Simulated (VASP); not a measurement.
Set up this calculation in VASP 6.6.1, as the native input.

```yaml
Task: single point
Functional: PBEsol
Dispersion: D4
Potentials_or_basis: VASP PAW PBE potentials, release 64 (Se, W_sv)
Cutoff: 400 eV
k_mesh: 12 × 12 × 1
Occupations: gaussian, width 0.04 eV
Spin: no spin polarisation
Dipole_correction: yes
Further_INCAR_settings: ALGO = Normal; EDIFF = 1e-06; NBANDS = 20; NELMDL = -8
```

The structure of WSe2 lies in POSCAR:

```
WSe2
1.0
    3.2678454679      0.0000000000      0.0000000000
   -1.6339227340      2.8300371909      0.0000000000
    0.0000000000      0.0000000000     24.6800000000
Se W
2 1
Direct
    0.6666666667      0.3333333333      0.2989773165
    0.6666666667      0.3333333333      0.4344310073
    0.3333333333      0.6666666667      0.3667355280
```

The input as run:

INCAR

```
SYSTEM = WSe2
  PREC = Accurate
  ENCUT = 400
  EDIFF = 1E-6
  ISMEAR = 0
  SIGMA = 0.04
  LREAL = .FALSE.
  LASPH = .TRUE.
  NELM = 120
  ALGO = Normal
  ISIF = 2
  LWAVE = .FALSE.
  LCHARG = .FALSE.
  LDIPOL = .TRUE.
  IDIPOL = 3
  DIPOL = 0.5 0.5 0.367
  GGA = PS
  IVDW = 13
  NBANDS = 20
  GGA_COMPAT = .FALSE.
  NELMDL = -8
```

KPOINTS

```
regular mesh
0
G
  12 12 1
  0 0 0
```

Potentials or basis: VASP PAW PBE potentials, release 64 (Se, W_sv).

The run is started by

```console
$ cat potpaw_PBE.64/Se/POTCAR potpaw_PBE.64/W_sv/POTCAR > POTCAR
$ mpirun -np 1 vasp_std > vasp.out
```

Results of the run:

* Largest force: 0.065 eV/Å
* Band gap on the k mesh: 1.69 eV
* Dispersion energy per atom: -0.192 eV

Caveat: the PAW data sets were made with another functional, which shifts forces and pressure a little; spin-orbit coupling is left out, which moves the levels of the heavy elements.

Run time: 120 s on 1 thread of Intel Xeon 8481C (shared host), peak memory 0.31 GiB.
